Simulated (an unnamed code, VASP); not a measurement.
AsPb4 in VASP and in the unnamed code

File INCAR:

```
ALGO = Normal
EDIFF = 1E-6
EDIFFG = -0.04
ENCUT = 600
GGA = PE
IBRION = 2
ISIF = 3
ISMEAR = 0
LASPH = T
LCHARG = F
LREAL = F
LWAVE = F
NELM = 60
NSW = 90
PREC = Accurate
SIGMA = 0.1
```

The input KPOINTS:

```
k-points
0
Gamma
  4 4 4
```

The input POSCAR:

```
AsPb4
1.0
   -3.2775118600      3.2775118600      3.2775118600
    3.2775118600     -3.2775118600      3.2775118600
    3.2775118600      3.2775118600     -3.2775118600
As Pb
1 4
Direct
    0.0000000000      0.0000000000      0.0000000000
    0.5000000000      0.5000000000      0.5000000000
    0.5000000000      0.0000000000      0.0000000000
    0.0000000000      0.0000000000      0.5000000000
    0.0000000000      0.5000000000      0.0000000000
```

Input for the unnamed code:

```yaml
crystal:
  lattice:
    - [-3.27751186, 3.27751186, 3.27751186]
    - [3.27751186, -3.27751186, 3.27751186]
    - [3.27751186, 3.27751186, -3.27751186]
  atoms:
    - { symbol: As, position: [0.0, 0.0, 0.0] }
    - { symbol: Pb, position: [0.5, 0.5, 0.5] }
    - { symbol: Pb, position: [0.5, 0.0, 0.0] }
    - { symbol: Pb, position: [0.0, 0.0, 0.5] }
    - { symbol: Pb, position: [0.0, 0.5, 0.0] }
basis:
  ecutwfc: 420
kpoints:
  mp_grid: { grid: [4, 4, 4] }
hamiltonian:
  xc: pbe
scf:
  occupations: { method: gaussian, width: 0.1 }
  lower_state_search: "off"
output:
  forces: true
  stress: true
  eigenvalues: true
relax:
  adjacent_minimum: "off"
  f_tol: 0.04
  max_steps: 70
  cell: { stress_tol: 0.4 }
```

Change from the starting cell: species swapped into the Hg4Pt type (Im-3m, No. 229).

Alike in both runs: task relaxation of cell and atoms; functional PBE; k mesh 4 × 4 × 4; occupations gaussian, width 0.1 eV; no spin polarisation.

|  | VASP | unnamed code |
| --- | --- | --- |
| version | VASP 6.6.1 | unnamed code |
| potentials or method | VASP PAW PBE potentials, release 64 (As, Pb_d), cutoff 600 eV | scalar-relativistic, plane waves, PAW |
| valence electrons in the cell | 61 | 71 |

VASP gave:

- gap on the k mesh at the Fermi level, each at its own relaxed structure (eV): none
- relaxed volume (Å³/atom): 35.03
- relaxed cell length with the largest relative difference (Å): 6.105

Problem. What did the unnamed code give for the same quantities?

Solution. gap on the k mesh at the Fermi level, each at its own relaxed structure (eV): none; relaxed volume (Å³/atom): 35.15; relaxed cell length with the largest relative difference (Å): 6.112.

A gap of «none» marks a metal or a gap that the smearing closes. VASP's potentials hold 61 valence electrons a cell and the unnamed code's 71, so a difference there can come from the potentials and not from the codes.

Neither program's run includes spin-orbit coupling. Noted on VASP's run: the volume moved by over 15 %.

Time and hardware:

|  | VASP | unnamed code |
| --- | --- | --- |
| wall time | not given | 17 s |
| run on | 1 core | 1 thread |
| processor | Intel Xeon 6975P-C (Granite Rapids) | Arm Neoverse V2 |
| launch command | `mpirun -np 1 vasp_std > vasp.out` | `dft run input.yaml --threads 1 --pin off --max-ram 2560MiB --backend cpu --events-out ev --progress --plain --runs-dir out` |

Each time is that of a single run on a host shared with other jobs, which can slow it. The unnamed code's time covers its whole relaxation, of 5 steps. The unnamed code was a development build.
